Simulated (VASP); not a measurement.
**C: single point with r2SCAN**

The system is C, a sheet with vacuum.

```
C
1.0
     2.46100    0.00000    0.00000
    -1.23050    2.13129    0.00000
     0.00000    0.00000   37.20000
C
6
Direct
  0.00000 0.00000 0.24074
  0.33333 0.66667 0.24073
  0.00000 0.00000 0.33199
  0.66667 0.33333 0.33199
  0.00000 0.00000 0.42324
  0.33333 0.66667 0.42325
```

```
Program                : VASP 6.6.1
Task                   : single point
Functional             : r2SCAN
Potentials or basis    : VASP PAW PBE potentials, release 64 (C)
Cutoff                 : 520 eV
k mesh                 : 24 × 24 × 1
Occupations            : gaussian, width 0.05 eV
Spin                   : no spin polarisation
Dipole correction      : yes
Further INCAR settings : ALGO = Normal; EDIFF = 1e-06; NBANDS = 21
```

| Property | Result |
| --- | --- |
| Largest force | 0.022 eV/Å |
| Ionisation potential of the upper face | 4.33 eV |

Forces on the atoms (eV/Å):
```
C    0.000  0.000 -0.022
C    0.000  0.000 -0.014
C    0.000  0.000  0.000
C    0.000  0.000  0.000
C    0.000  0.000  0.022
C    0.000  0.000  0.014
```

Run time: 14 min on 1 thread of Intel(R) Xeon(R) 6975P-C (Granite Rapids), on a shared host, peak memory 0.42 GiB.

Caveat: the PAW data sets were made with another functional, which shifts forces and pressure a little.
